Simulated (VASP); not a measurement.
# Sb in VASP: single point with PBE

Aim: the single point of Sb with PBE.

Everything below comes from runs of VASP 6.6.1. Logs are shortened: lines on timing, memory, paths and dates and some standing lists are left out, and cuts for length are marked.

## 1. The cell of the first run

The cell holds a slab with vacuum, 2 atoms: a = 4.105 Å, b = 4.105 Å, c = 26.855 Å, α = 90.00°, β = 90.00°, γ = 120.00°.

## 2. Single point, PBE

Input file INCAR:

```
SYSTEM = Sb
PREC = Accurate ; ENCUT = 400
EDIFF = 1E-6 ; ISMEAR = 0
SIGMA = 0.01 ; LREAL = .FALSE.
LASPH = .TRUE. ; NELM = 120
ALGO = Normal ; ISIF = 2
LWAVE = .FALSE. ; LCHARG = .FALSE.
LDIPOL = .TRUE. ; IDIPOL = 3
DIPOL = 0.5 0.5 0.345 ; GGA = PE
NBANDS = 12 ; GGA_COMPAT = .FALSE.
NELMDL = -8
```

Input file KPOINTS:

```
regular mesh
0
G
  6 6 1
  0 0 0
```

Input file POSCAR:

```
Sb
1.0
    4.1051829493      0.0000000000      0.0000000000
   -2.0525914747      3.5551927213      0.0000000000
    0.0000000000      0.0000000000     26.8552477996
Sb
2
Direct
    0.3333333333      0.6666666667      0.3149797942
    0.6666666667      0.3333333333      0.3749272228
```

Potentials or basis: VASP PAW PBE potentials, release 64 (Sb).

On the command line:

```console
$ cat potpaw_PBE.64/Sb/POTCAR > POTCAR
$ mpirun -np 1 vasp_std > vasp.out
```

OUTCAR:

```text
SYSTEM = Sb
   PREC = Accurate
   ENCUT = 400
   EDIFF = 1E-6
   ISMEAR = 0
   LREAL = .FALSE.
   LASPH = .TRUE.
   NELM = 120
   ISIF = 2
   GGA = PE
   NELMDL = -8

 ion  position               nearest neighbor table
   1  0.333  0.667  0.315-   2 2.87   2 2.87   2 2.87
   2  0.667  0.333  0.375-   1 2.87   1 2.87   1 2.87

  LATTYP: Found a hexagonal cell.
 ALAT       =     4.1051829493
 C/A-ratio  =     6.5417907390

  Lattice vectors:

 A1 = (   4.1051829493,   0.0000000000,   0.0000000000)
 A2 = (  -2.0525914747,   3.5551927213,   0.0000000000)
 A3 = (   0.0000000000,   0.0000000000,  26.8552477996)

Analysis of symmetry for initial positions (statically):
=====================================================================
 Subroutine PRICEL returns:
 Original cell was already a primitive cell.

 Routine SETGRP: Setting up the symmetry group for a
 hexagonal supercell.

 Subroutine GETGRP returns: Found 12 space group operations
 (whereof  6 operations were pure point group operations)
 out of a pool of 24 trial point group operations.

The static configuration has the point symmetry C_3v.
 The point group associated with its full space group is D_3d.

Analysis of symmetry for dynamics (positions and initial velocities):
=====================================================================
 Subroutine PRICEL returns:
 Original cell was already a primitive cell.

 Routine SETGRP: Setting up the symmetry group for a
 hexagonal supercell.

 Subroutine GETGRP returns: Found 12 space group operations
 (whereof  6 operations were pure point group operations)
 out of a pool of 24 trial point group operations.

The dynamic configuration has the point symmetry C_3v.
 The point group associated with its full space group is D_3d.

 Subroutine INISYM returns: Found 12 space group operations
 (whereof  6 operations are pure point group operations),
 and found     1 'primitive' translations

----------------------------------------------------------------------------------------

                                     Primitive cell

  volume of cell :     391.9447

  direct lattice vectors                    reciprocal lattice vectors
     4.105182949  0.000000000  0.000000000     0.243594503  0.140639352  0.000000000
    -2.052591475  3.555192721  0.000000000     0.000000000  0.281278704  0.000000000
     0.000000000  0.000000000 26.855247800     0.000000000  0.000000000  0.037236670

  length of vectors
     4.105182949  4.105182949 26.855247800     0.281278704  0.281278704  0.037236670

  position of ions in fractional coordinates (direct lattice)
     0.333333333  0.666666667  0.314979794
     0.666666667  0.333333333  0.374927223

  ion indices of the primitive-cell ions
   primitive index   ion index
                 1           1
                 2           2

----------------------------------------------------------------------------------------

 KPOINTS: regular mesh

Automatic generation of k-mesh.
 Grid dimensions read from file:
 generate k-points for:    6    6    1

 Generating k-lattice:

  Cartesian coordinates                     Fractional coordinates (reciprocal lattice)
     0.040599084  0.023439892  0.000000000     0.166666667 -0.000000000  0.000000000
     0.000000000  0.046879784  0.000000000     0.000000000  0.166666667  0.000000000
     0.000000000  0.000000000  0.037236670     0.000000000  0.000000000  1.000000000

  Length of vectors
     0.046879784  0.046879784  0.037236670

  Shift w.r.t. Gamma in fractional coordinates (k-lattice)
     0.000000000  0.000000000  0.000000000

 Subroutine IBZKPT returns following result:
 ===========================================

 Found      7 irreducible k-points:

 Following reciprocal coordinates:
            Coordinates               Weight
  0.000000  0.000000  0.000000      1.000000
  0.166667  0.000000  0.000000      6.000000
  0.333333  0.000000  0.000000      6.000000
  0.500000  0.000000  0.000000      3.000000
  0.166667  0.166667  0.000000      6.000000
  0.333333  0.166667  0.000000     12.000000
  0.333333  0.333333  0.000000      2.000000
   k-points           NKPTS =      7   k-points in BZ     NKDIM =      7   number of bands    NBANDS=     12
   number of dos      NEDOS =    301   number of ions     NIONS =      2
   total plane-waves  NPLWV = 141120
   dimension x,y,z NGX =    28 NGY =   28 NGZ =  180
   dimension x,y,z NGXF=    56 NGYF=   56 NGZF=  360
   ions per type =               2
   NGX,Y,Z   is equivalent  to a cutoff of  11.34, 11.34, 11.14 a.u.
   NGXF,Y,Z  is equivalent  to a cutoff of  22.68, 22.68, 22.29 a.u.
 SYSTEM =  Sb
   PREC   = accura    normal or accurate (medium, high low for compatibility)
   ISTART =      0    job   : 0-new  1-cont  2-samecut
   ICHARG =      2    charge: 1-file 2-atom 10-const
   ISPIN  =      1    spin polarized calculation?
   LNONCOLLINEAR =      F non collinear calculations
   LSORBIT =      F    spin-orbit coupling
   LASPH  =      T    aspherical Exc in radial PAW
   ENCUT  =  400.0 eV  29.40 Ry    5.42 a.u.   6.69  6.69 43.79*2*pi/ulx,y,z
   NELM   =    120;   NELMIN=  2; NELMDL= -8     # of ELM steps
   EDIFF  = 0.1E-05   stopping-criterion for ELM
   LREAL  =      F    real-space projection
   EDIFFG = 0.1E-04   stopping-criterion for IOM
   NSW    =      0    number of steps for IOM
   IBRION =     -1    ionic relax: 0-MD 1-quasi-New 2-CG
   NFREE  =      0    steps in history (QN), initial steepest desc. (CG)
   ISIF   =      2    stress and relaxation
   ISYM   =      2    0-nonsym 1-usesym 2-fastsym
   POTIM  = 0.5000    time-step for ionic-motion
   TEBEG  =    0.0;   TEEND  =   0.0 temperature during run
   PSTRESS=    0.0 pullay stress
   NELECT =      10.0000    total number of electrons
   NUPDOWN=      -1.0000    fix difference up-down
   EMIN   =  10.00;   EMAX   =-10.00  energy-range for DOS
   EFERMI =   0.00;   METHOD = LEGACY
   ISMEAR =     0;   SIGMA  =   0.01  broadening in eV -4-tet -1-fermi 0-gaus
   EFERMI_NEDOS =   21; number of points for ismear=-14 and -15
   IALGO  =     38    algorithm
   IMIX   =      4    mixing-type and parameters
     AMIX     =   0.40;   BMIX     =  1.00
     AMIX_MAG =   1.60;   BMIX_MAG =  1.00
  volume/ion in A,a.u.               =     195.97      1322.49
  Fermi-wavevector in a.u.,A,eV,Ry     =   0.481948  0.910749  3.160274  0.232274
  Thomas-Fermi vector in A             =   1.480314
   LORBIT       =      0    0 simple, 1 ext, 2 COOP (PROOUT), +10 PAW based schemes
   GGA     = PE    functional components
   LHFCALC =     F    Hartree Fock is set to
   AEXX    =    0.0000 exact exchange contribution
   IVDW    =     0    specifies the selected vdW correction
   LEPSILON=     F    determine dielectric tensor
   LRPA    =     F    only Hartree local field effects (RPA)
 non-spin polarized calculation
 Gauss-broadening in eV      SIGMA  =   0.01
  energy-cutoff  :      400.00
  volume of cell :      391.94
 maximum number of plane-waves:      7155
 NGX is ok and might be reduce to    28

 dipolmoment           0.000000      0.000000     -0.000007 electrons x Angstroem

 number of electron      10.0000000 magnetization

 dipolmoment           0.000000      0.000000      0.000001 electrons x Angstroem

 Free energy of the ion-electron system (eV)
  ---------------------------------------------------
  ext. energy  EPLUGINS =         0.00000000
  ---------------------------------------------------
  free energy    TOTEN  =        -8.08032173 eV

  energy without entropy =       -8.08032173  energy(sigma->0) =       -8.08032173

 E-fermi :  -3.0999     XC(G=0):  -2.0066

 val. band max:       -3.1711394972   @ k =   0.0000   0.0000   0.0000
 cond. band min:      -1.8093287565   @ k =   0.3333   0.0000   0.0000
 fundamental gap:      1.3618107408
 Fermi energy:        -3.0998723741

 k-point     1 :       0.0000    0.0000    0.0000
  band No.  band energies     occupation
      1     -14.4965      2.00000
      2      -9.3263      2.00000
      3      -3.6364      2.00000
      4      -3.1711      2.00000
      5      -3.1711      2.00000
      6      -1.5699      0.00000
      7      -0.3002      0.00000
      8      -0.3002      0.00000
      9       1.2123      0.00000
     10       1.4875      0.00000
     11       1.9330      0.00000
     12       2.2297      0.00000

 k-point     2 :       0.1667    0.0000    0.0000
  band No.  band energies     occupation
      1     -14.2000      2.00000
      2      -9.3578      2.00000
      3      -4.9777      2.00000
      4      -3.7250      2.00000
      5      -3.5422      2.00000
      6      -1.3235      0.00000
      7       0.2142      0.00000
      8       0.2156      0.00000
      9       1.5511      0.00000
     10       1.8101      0.00000
     11       2.2479      0.00000
     12       2.5548      0.00000

 k-point     3 :       0.3333    0.0000    0.0000
  band No.  band energies     occupation
      1     -13.3636      2.00000
      2      -9.9858      2.00000
      3      -6.1495      2.00000
      4      -4.4605      2.00000
      5      -3.8801      2.00000
      6      -1.8093      0.00000
      7       0.0087      0.00000
      8       0.5549      0.00000
      9       2.3186      0.00000
     10       2.4161      0.00000
     11       3.0860      0.00000
     12       3.4303      0.00000

 k-point     4 :       0.5000    0.0000    0.0000
  band No.  band energies     occupation
      1     -12.5475      2.00000
      2     -10.9243      2.00000
      3      -6.0423      2.00000
      4      -4.7432      2.00000
      5      -4.5300      2.00000
      6      -1.5011      0.00000
      7      -0.5594      0.00000
      8       0.5455      0.00000
      9       2.0178      0.00000
     10       3.7558      0.00000
     11       3.8941      0.00000
     12       4.2074      0.00000

 k-point     5 :       0.1667    0.1667    0.0000
  band No.  band energies     occupation
      1     -13.6272      2.00000
      2      -9.6866      2.00000
      3      -5.7965      2.00000
      4      -5.0258      2.00000
      5      -3.5675      2.00000
      6      -0.8618      0.00000
      7      -0.3214      0.00000
      8       0.6999      0.00000
      9       2.1352      0.00000
     10       2.1892      0.00000
     11       2.7655      0.00000
     12       3.1100      0.00000

 k-point     6 :       0.3333    0.1667    0.0000
  band No.  band energies     occupation
      1     -12.6308      2.00000
      2     -10.7098      2.00000
      3      -6.1729      2.00000
      4      -5.4307      2.00000
      5      -4.2362      2.00000
      6      -0.9513      0.00000
      7      -0.2642      0.00000
      8       0.4006      0.00000
      9       2.5485      0.00000
     10       3.3232      0.00000
     11       3.8668      0.00000
     12       4.2390      0.00000

 k-point     7 :       0.3333    0.3333    0.0000
  band No.  band energies     occupation
      1     -11.6411      2.00000
      2     -11.6411      2.00000
      3      -6.7172      2.00000
      4      -4.8750      2.00000
      5      -4.8750      2.00000
      6      -1.5308      0.00000
      7       0.5876      0.00000
      8       0.5877      0.00000
      9       3.5392      0.00000
     10       4.1576      0.00000
     11       4.1576      0.00000
     12       4.6174      0.00000

------------------------ aborting loop because EDIFF is reached ----------------------------------------

 vacuum level on the upper side and lower side of the slab       (xc-potential included)        -0.007        -0.007

  FORCE on cell =-STRESS in cart. coord.  units (eV):
  Direction    XX          YY          ZZ          XY          YZ          ZX
  --------------------------------------------------------------------------------------
  -------------------------------------------------------------------------------------
  Total        0.4694602      0.4694602      0.5558660     -0.0000000      0.0000000      0.0000000
  in kB        1.9190421      1.9190421      2.2722488     -0.0000000      0.0000000      0.0000000
  external PRESSURE =       2.0367777 kB  Pullay stress =       0.0000000 kB

 VOLUME and BASIS-vectors are now :
 -----------------------------------------------------------------------------
  energy-cutoff  :      400.00
  volume of cell :      391.94
      direct lattice vectors                 reciprocal lattice vectors
     4.105182949  0.000000000  0.000000000     0.243594503  0.140639352  0.000000000
    -2.052591475  3.555192721  0.000000000     0.000000000  0.281278704  0.000000000
     0.000000000  0.000000000 26.855247800     0.000000000  0.000000000  0.037236670

 POSITION                                       TOTAL-FORCE (eV/Angst)
 -----------------------------------------------------------------------------------
     -0.00000      2.37013      8.45886         0.000000     -0.000000     -0.348376
      2.05259      1.18506     10.06876        -0.000000      0.000000      0.348376
 -----------------------------------------------------------------------------------
    total drift:                                0.000000     -0.000000      0.000008

  FREE ENERGIE OF THE ION-ELECTRON SYSTEM (eV)
  ---------------------------------------------------
  free  energy   TOTEN  =        -8.0803217309 eV

  energy  without entropy=       -8.0803217309  energy(sigma->0) =       -8.08032173

 vacuum level on the upper side and lower side of the slab         1.757         1.757
```

It took 45 s on 1 thread of Intel Xeon 8481C, shared host; peak memory 0.32 GiB.

What came out:

```yaml
Free_energy: -8.0803 eV
Largest_force: 0.348 eV/Å
Band_gap_on_the_k_mesh: 1.36 eV (least direct gap 1.60 eV)
```

Forces on the atoms (eV/Å):
```
Sb   0.000  0.000 -0.348
Sb   0.000  0.000  0.348
```

Levels at points of the mesh, in eV from the valence-band top:
```tsv
k point	band 2	band 3	band 4	band 5	band 6	band 7	band 8	band 9
(0.00, 0.00, 0.00)	-6.16	-0.47	0.00	0.00	1.60	2.87	2.87	4.38
(0.50, 0.00, 0.00)	-7.75	-2.87	-1.57	-1.36	1.67	2.61	3.72	5.19
```

Caveat: spin-orbit coupling is left out, which moves the levels of the heavy elements.
